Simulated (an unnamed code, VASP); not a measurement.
**One calculation of TiSi2, two programs**

```xyz
6
Lattice="0.0000 4.1453 4.2897 2.4023 0.0000 4.2897 2.4023 4.1453 0.0000" Properties=species:S:1:pos:R:3 pbc="T T T"
Ti    3.6035    6.2179    6.4346
Ti    2.4023    4.1453    4.2897
Si    1.2012    0.7201    2.1449
Si    1.2012    3.4252    2.1449
Si    2.4023    1.3526    4.2897
Si    2.4023    6.9380    4.2897
```

Change from the starting cell: volume scaled by 1.02, ions relaxed.

Alike in both runs: functional PBE; k mesh 13 × 13 × 13; occupations fermi-dirac, width 0.05 eV; no spin polarisation.

The unnamed code relaxed the structure, and its values are those at the end. VASP's run is a single point on that final structure, the one shown.

```csv
,VASP,unnamed code
version,VASP 6.6.1,unnamed code
potentials or method,"VASP PAW PBE potentials, release 64 (Ti_sv, Si)","plane-wave PAW, scalar-relativistic"
plane-wave cutoff (eV),520,420
valence electrons in the cell,40,40
```

|  | VASP | unnamed code | unnamed code less VASP |
| --- | --- | --- | --- |
| pressure (GPa) | -0.6 | -0.6 | +0.04 |
| rms of the force components (eV/Å) | 0.004 | 0.004 | -0.0004 |

The functional is the same, so the differences come from potentials, cutoffs and numerics. The unnamed code's warnings: stress scf threshold loose.

Run times:

- unnamed code: 71 s of wall time on 1 thread of an Intel Xeon Platinum 8488C (Sapphire Rapids), started by `dft run input.yaml --threads 1 --pin off --max-ram 3072MiB --backend cpu --events-out ev --progress --plain --runs-dir out`.

Each time is that of a single run on a shared host, so it is rough. The unnamed code's time covers its whole relaxation, of 2 steps. The unnamed code was a development build. These times show the scale of the cost.
